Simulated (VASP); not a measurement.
# AcSe (Fm-3m) in VASP: notebook, part 2 of 2

VASP 6.6.1.

### 3 Single point, PBE (34.41 Å³/atom)

This run uses another cell than the first one, of 34.41 Å³/atom.

INCAR reads:

```
SYSTEM = AcSe
PREC = Accurate
ENCUT = 520
EDIFF = 1E-7
ISMEAR = 0
SIGMA = 0.05
LREAL = .False.
LASPH = .True.
NELM = 100
ALGO = Fast
ISIF = 2
LWAVE = .False.
LCHARG = .True.
GGA = PE
LELF = .True.
LVHAR = .True.
NBANDS = 16
```

KPOINTS reads:

```
regular mesh
0
Gamma
  6 6 6
  0 0 0
```

POSCAR reads:

```
AcSe
1.0
    0.0000000000      3.2527255463      3.2527255463
    3.2527255463      0.0000000000      3.2527255463
    3.2527255463      3.2527255463      0.0000000000
Ac Se
1 1
Direct
    0.5000000000      0.5000000000      0.5000000000
    0.0000000000      0.0000000000      0.0000000000
```

Potentials or basis: VASP PAW PBE potentials, release 64 (Ac, Se).

Run with:

```console
$ cat potpaw_PBE.64/Ac/POTCAR potpaw_PBE.64/Se/POTCAR > POTCAR
$ mpirun -np 1 vasp_std > vasp.out
```

OUTCAR:

```text
SYSTEM = AcSe
   PREC = Accurate
   ENCUT = 520
   EDIFF = 1E-7
   ISMEAR = 0
   LREAL = .False.
   LASPH = .True.
   NELM = 100
   ISIF = 2
   GGA = PE

 ion  position               nearest neighbor table
   1  0.500  0.500  0.500-
   2  0.000  0.000  0.000-

  LATTYP: Found a face centered cubic cell.
 ALAT       =     6.5054510926

  Lattice vectors:

 A1 = (   0.0000000000,   3.2527255463,   3.2527255463)
 A2 = (   3.2527255463,   0.0000000000,   3.2527255463)
 A3 = (   3.2527255463,   3.2527255463,   0.0000000000)

Analysis of symmetry for initial positions (statically):
=====================================================================
 Subroutine PRICEL returns:
 Original cell was already a primitive cell.

 Routine SETGRP: Setting up the symmetry group for a
 face centered cubic supercell.

 Subroutine GETGRP returns: Found 48 space group operations
 (whereof 48 operations were pure point group operations)
 out of a pool of 48 trial point group operations.

The static configuration has the point symmetry O_h .

[... 149 lines left out ...]
  free energy    TOTEN  =       -11.22403551 eV

  energy without entropy =      -11.22363287  energy(sigma->0) =      -11.22383419

 E-fermi :   6.3925     XC(G=0):  -9.3551

 val. band max:        6.3279345445   @ k =   0.1667   0.0000   0.0000
 cond. band min:       6.4555415423   @ k =   0.1667   0.1667   0.0000
 fundamental gap:      0.1276069979
 Fermi energy:         6.3925123543

 k-point     1 :       0.0000    0.0000    0.0000
  band No.  band energies     occupation
      1     -30.0754      2.00000
      2      -9.6680      2.00000
      3      -9.6680      2.00000
      4      -9.6680      2.00000
      5      -7.7861      2.00000
      6       3.0707      2.00000
[... 281 lines left out ...]
      3      -9.9573      2.00000
      4      -9.8893      2.00000
      5      -7.3343      2.00000
      6       2.0189      2.00000
[... 8 lines left out ...]
     15      10.2378      0.00000
     16      10.3498      0.00000

------------------------ aborting loop because EDIFF is reached ----------------------------------------

  FORCE on cell =-STRESS in cart. coord.  units (eV):
  Direction    XX          YY          ZZ          XY          YZ          ZX
  --------------------------------------------------------------------------------------
  -------------------------------------------------------------------------------------
  Total       -1.9489080     -1.9489080     -1.9489080     -0.0000000      0.0000000      0.0000000
  in kB      -45.3659141    -45.3659141    -45.3659141     -0.0000000      0.0000000      0.0000000
  external PRESSURE =     -45.3659141 kB  Pullay stress =       0.0000000 kB

 VOLUME and BASIS-vectors are now :
 -----------------------------------------------------------------------------
  energy-cutoff  :      520.00
  volume of cell :       68.83
      direct lattice vectors                 reciprocal lattice vectors
     0.000000000  3.252725546  3.252725546    -0.153717242  0.153717242  0.153717242
     3.252725546  0.000000000  3.252725546     0.153717242 -0.153717242  0.153717242
     3.252725546  3.252725546  0.000000000     0.153717242  0.153717242 -0.153717242

 POSITION                                       TOTAL-FORCE (eV/Angst)
 -----------------------------------------------------------------------------------
      3.25273      3.25273      3.25273        -0.000000      0.000000     -0.000000
      0.00000      0.00000      0.00000         0.000000     -0.000000      0.000000
 -----------------------------------------------------------------------------------
    total drift:                                0.000000      0.000000      0.000000

  FREE ENERGIE OF THE ION-ELECTRON SYSTEM (eV)
  ---------------------------------------------------
  free  energy   TOTEN  =       -11.2240355061 eV

  energy  without entropy=      -11.2236328691  energy(sigma->0) =      -11.22383419
```

OSZICAR:

```text
N       E                     dE             d eps       ncg     rms          rms(c)
DAV:   1     0.118448109565E+03    0.11845E+03   -0.64743E+03   512   0.907E+02
DAV:   2     0.205126840336E+01   -0.11640E+03   -0.11045E+03   536   0.223E+02
DAV:   3    -0.108297746970E+02   -0.12881E+02   -0.12560E+02   928   0.724E+01
[... 16 lines left out ...]
RMM:  20    -0.112240348281E+02   -0.50499E-06   -0.51693E-06   640   0.617E-03    0.151E-03
RMM:  21    -0.112240351600E+02   -0.33196E-06   -0.30663E-06   620   0.457E-03    0.217E-03
RMM:  22    -0.112240353282E+02   -0.16815E-06   -0.16997E-06   594   0.373E-03    0.152E-03
RMM:  23    -0.112240354443E+02   -0.11611E-06   -0.99177E-07   573   0.338E-03    0.687E-04
RMM:  24    -0.112240355061E+02   -0.61848E-07   -0.58077E-07   553   0.293E-03
   1 F= -.11224036E+02 E0= -.11223834E+02  d E =-.402637E-03
```

It took 39 s on 1 thread of Intel Xeon Platinum 8488C (Sapphire Rapids), shared host; peak memory 0.22 GiB.

Results:

```
Free energy            : -11.2240 eV
Pressure               : -4.5 GPa
Band gap on the k mesh : zero (an odd number of electrons rules out a gap without spin polarisation)
```

Levels at points of the mesh, in eV from the Fermi level:
```
           k point  band 5  band 6  band 7  band 8  band 9  band 10  band 11  band 12  band 13  band 14
(0.00, 0.00, 0.00)  -14.18   -3.32   -3.32   -3.32   -0.78     0.09     0.09     0.09     1.03     1.03
(0.50, 0.00, 0.00)  -13.11   -5.67   -4.45   -4.45    1.32     2.09     2.60     2.60     2.94     2.94
(0.50, 0.50, 0.00)  -14.00   -3.88   -3.45   -3.45   -1.68     1.71     2.23     3.21     3.38     3.64
```

Caveat: the cell stands under tension; spin-orbit coupling is left out, which moves the levels of the heavy elements; an odd number of electrons without spin polarisation forces a metal; a magnetic or distorted state may lie lower.

### 4 Single point, r2SCAN (30.88 Å³/atom)

This run uses another cell than the first one, of 30.88 Å³/atom.

POSCAR reads:

```
AcSe
1.0
    0.0000000000      3.1371894564      3.1371894564
    3.1371894564      0.0000000000      3.1371894564
    3.1371894564      3.1371894564      0.0000000000
Ac Se
1 1
Direct
    0.5000000000      0.5000000000      0.5000000000
    0.0000000000      0.0000000000      0.0000000000
```

INCAR.step1 reads:

```
SYSTEM = AcSe
PREC     = Accurate       ! precision mode
ENCUT    = 520            ! plane-wave cutoff, eV
ISMEAR   = 0              ! smearing method
SIGMA    = 0.05           ! smearing width, eV
LREAL    = .False.        ! projectors in reciprocal space
LASPH    = .True.         ! aspherical terms in the spheres
NELM     = 100            ! most SCF steps
NBANDS   = 16             ! bands
GGA      = PE             ! functional
ALGO     = Normal         ! electronic algorithm
EDIFF    = 1E-4           ! SCF threshold, eV
LWAVE    = .True.         ! write WAVECAR
LCHARG   = .False.        ! write CHGCAR
```

INCAR.step2 reads:

```
SYSTEM = AcSe
PREC     = Accurate       ! precision mode
ENCUT    = 520            ! plane-wave cutoff, eV
EDIFF    = 1E-6           ! SCF threshold, eV
ISMEAR   = 0              ! smearing method
SIGMA    = 0.05           ! smearing width, eV
LREAL    = .False.        ! projectors in reciprocal space
LASPH    = .True.         ! aspherical terms in the spheres
NELM     = 100            ! most SCF steps
ALGO     = Normal         ! electronic algorithm
ISIF     = 2              ! what is computed and relaxed
LWAVE    = .False.        ! write WAVECAR
LCHARG   = .True.         ! write CHGCAR
METAGGA  = R2SCAN         ! meta-GGA
LMIXTAU  = .True.       
LELF     = .True.         ! ELF
LVHAR    = .True.       
NBANDS   = 16             ! bands
ISTART   = 1
```

KPOINTS reads:

```
regular mesh
0
Gamma
  10 10 10
  0 0 0
```

Potentials or basis: VASP PAW PBE potentials, release 64 (Ac, Se).

Run with:

```console
$ cat potpaw_PBE.64/Ac/POTCAR potpaw_PBE.64/Se/POTCAR > POTCAR
$ cp INCAR.step1 INCAR
$ mpirun -np 1 vasp_std > vasp.out
$ cp INCAR.step2 INCAR
$ mpirun -np 1 vasp_std > vasp.out
```

OUTCAR:

```text
SYSTEM = AcSe
   PREC = Accurate
   ENCUT = 520
   EDIFF = 1E-6
   ISMEAR = 0
   LREAL = .False.
   LASPH = .True.
   NELM = 100
   ISIF = 2
   METAGGA = R2SCAN
   ISTART = 1

 ion  position               nearest neighbor table
   1  0.500  0.500  0.500-   2 3.14   2 3.14   2 3.14   2 3.14   2 3.14   2 3.14
   2  0.000  0.000  0.000-   1 3.14   1 3.14   1 3.14   1 3.14   1 3.14   1 3.14

  LATTYP: Found a face centered cubic cell.
 ALAT       =     6.2743789128

  Lattice vectors:

 A1 = (   0.0000000000,   3.1371894564,   3.1371894564)
 A2 = (   3.1371894564,   0.0000000000,   3.1371894564)
 A3 = (   3.1371894564,   3.1371894564,   0.0000000000)
[... 627 lines left out ...]
      6       2.3695      2.00000
[... 8 lines left out ...]
     15      11.8356      0.00000
     16      12.2836      0.00000

 [... further k-points ...]
[... 5 lines left out ...]
  --------------------------------------------------------------------------------------
  -------------------------------------------------------------------------------------
  Total        0.5226637      0.5226637      0.5226637      0.0000000     -0.0000000      0.0000000
  in kB       13.5606562     13.5606562     13.5606562      0.0000000     -0.0000000      0.0000000
  external PRESSURE =      13.5606562 kB  Pullay stress =       0.0000000 kB

 VOLUME and BASIS-vectors are now :
 -----------------------------------------------------------------------------
  energy-cutoff  :      520.00
  volume of cell :       61.75
      direct lattice vectors                 reciprocal lattice vectors
     0.000000000  3.137189456  3.137189456    -0.159378325  0.159378325  0.159378325
     3.137189456  0.000000000  3.137189456     0.159378325 -0.159378325  0.159378325
     3.137189456  3.137189456  0.000000000     0.159378325  0.159378325 -0.159378325

 POSITION                                       TOTAL-FORCE (eV/Angst)
 -----------------------------------------------------------------------------------
      3.13719      3.13719      3.13719        -0.000000      0.000000      0.000000
      0.00000      0.00000      0.00000         0.000000     -0.000000     -0.000000
 -----------------------------------------------------------------------------------
    total drift:                                0.000000      0.000000      0.000000

  FREE ENERGIE OF THE ION-ELECTRON SYSTEM (eV)
  ---------------------------------------------------
  free  energy   TOTEN  =       -87.2039373459 eV

  energy  without entropy=      -87.2034301824  energy(sigma->0) =      -87.20368376
```

Wall time 3.6 min (1 thread of Intel Xeon Platinum 8488C (Sapphire Rapids), shared host); peak memory 0.26 GiB.

What came out:

* Free energy: -87.2039 eV
* Pressure: 1.4 GPa
* Band gap on the k mesh: zero (an odd number of electrons rules out a gap without spin polarisation)

Caveat: the PAW data sets were made with another functional, which shifts forces and pressure a little; spin-orbit coupling is left out, which moves the levels of the heavy elements; an odd number of electrons without spin polarisation forces a metal; a magnetic or distorted state may lie lower.

### 5 Overview

| level | cell | k mesh | gap on the mesh (eV) | pressure (GPa) |
| --- | --- | --- | --- | --- |
| PBE | a = 4.465 Å, angles 60.0°, 2 atoms | 6 × 6 × 6 | none | 0.1 |
| PBE | a = 4.600 Å, angles 60.0°, 2 atoms | 6 × 6 × 6 | none | -4.5 |
| r2SCAN | a = 4.437 Å, angles 60.0°, 2 atoms | 10 × 10 × 10 | none | 1.4 |

Alike in all rows: task single point; potentials or basis VASP PAW PBE potentials, release 64 (Ac, Se); no spin polarisation; cutoff (eV) 520; smearing gaussian 0.05 eV.

Caveats: spin-orbit coupling is left out, which moves the levels of the heavy elements; an odd number of electrons without spin polarisation forces a metal; a magnetic or distorted state may lie lower; the cell stands under tension (at least some runs); the PAW data sets were made with another functional, which shifts forces and pressure a little (at least some runs).

Absolute energies hang on the potentials; compare differences alone.

The gap in the log of VASP goes by the Fermi energy; the results here count the filled bands.